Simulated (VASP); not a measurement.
Wanted: the native input for a VASP 6.6.1 run.

* Task: single point
* Functional: PBE
* Dispersion: D3(BJ)
* Potentials or basis: VASP PAW PBE potentials, release 64 (C, N, H)
* Cutoff: 520 eV
* k mesh: 1 × 1 × 1
* Occupations: fermi-dirac, width 0.02 eV
* Spin: no spin polarisation
* Dipole correction: no
* Further INCAR settings: LREAL = Auto; ALGO = Normal; EDIFF = 1e-06; NBANDS = 72

The structure of H3C2N lies in POSCAR:

```
H3C2N
1.0
    8.7876200000      0.0000000000      0.0000000000
    0.0000000000      8.7876200000      0.0000000000
    0.0000000000      0.0000000000      8.7876200000
C N H
12 6 18
Direct
    0.2233369217      0.0809547978      1.0352632453
    0.3326497960      0.1614544097      0.9374551926
    0.2773674783      0.5283341792      0.5772666547
    0.1634686070      0.6449641655      0.6025522269
    0.9265648719      0.0559081981      0.6483097813
    0.9928740660      0.1684642713      0.7553239671
    0.8825711626      0.8687562730      0.2631429215
    0.7213898644      0.8800335017      0.2098634215
    0.3744017151      0.5893745974     -0.0357776053
    0.2405429456      0.6261649912      0.0678113073
    0.8061454637      0.4036815429      0.0692906612
    0.8836636086      0.3162858658      0.1948764284
    0.4204096217      0.2254535358      0.8672769191
    0.0793844067      0.7405304280      0.5974200068
    1.0297099784      0.2440251172      0.8552031153
    0.5939264556      0.8800676406      0.1793887310
    0.1437704407      0.6472856132      0.1599978151
    0.9606924287      0.2630291251      0.2949376509
    0.1419610771      0.1762593285      1.0677179942
    0.1633206716      0.0043470246      0.9541377529
    0.2800872136      0.0409553440      1.1358137926
    0.2418174659      0.4326882592      0.5107412473
    0.3810929467      0.5833775243      0.5429456440
    0.3131109447      0.4827131806      0.6901754969
    0.9197370847     -0.0650801924      0.6899137650
    0.8036988400      0.0881353541      0.6298292370
    0.9893122370      0.0595496847      0.5412045582
    0.9144796885      0.9881515132      0.2810886224
    0.8790207132      0.8179006375      0.3788625362
    0.9491648478      0.7929564546      0.1907000985
    0.4409498818      0.6946135586     -0.0298488100
    0.4346569378      0.4948780216      0.0243296820
    0.3470450475      0.5743876044     -0.1598726390
    0.7218678095      0.4886305962      0.1007440012
    0.9032365988      0.4419057720     -0.0047453122
    0.7650763233      0.3207808258     -0.0106172092
```

One way to write it, as run:

INCAR

```
  PREC = Accurate
  ENCUT = 520
  EDIFF = 1E-6
  ISMEAR = -1
  SIGMA = 0.02
  LREAL = Auto
  LASPH = T
  NELM = 120
  ALGO = Normal
  ISIF = 2
  LWAVE = F
  LCHARG = F
  GGA = PE
  IVDW = 12
  NBANDS = 72
  GGA_COMPAT = F
```

KPOINTS

```
regular mesh
0
Gamma
  1 1 1
```

Potentials or basis: VASP PAW PBE potentials, release 64 (C, N, H).

Launch:

```console
$ cat potpaw_PBE.64/C/POTCAR potpaw_PBE.64/N/POTCAR potpaw_PBE.64/H/POTCAR > POTCAR
$ mpirun -np 1 vasp_gam > vasp.out
```

It gave:

```yaml
Pressure: -0.2 GPa
Largest_force: 6.083 eV/Å
Band_gap_on_the_k_mesh: 6.01 eV
Dispersion_energy_per_atom: -0.036 eV
```

Caveat: the k points lie up to 0.72 Å⁻¹ apart.

It took 110 s on 1 thread of Intel(R) Xeon(R) Processor (Emerald Rapids), with other jobs on the host, peak memory 0.68 GiB.
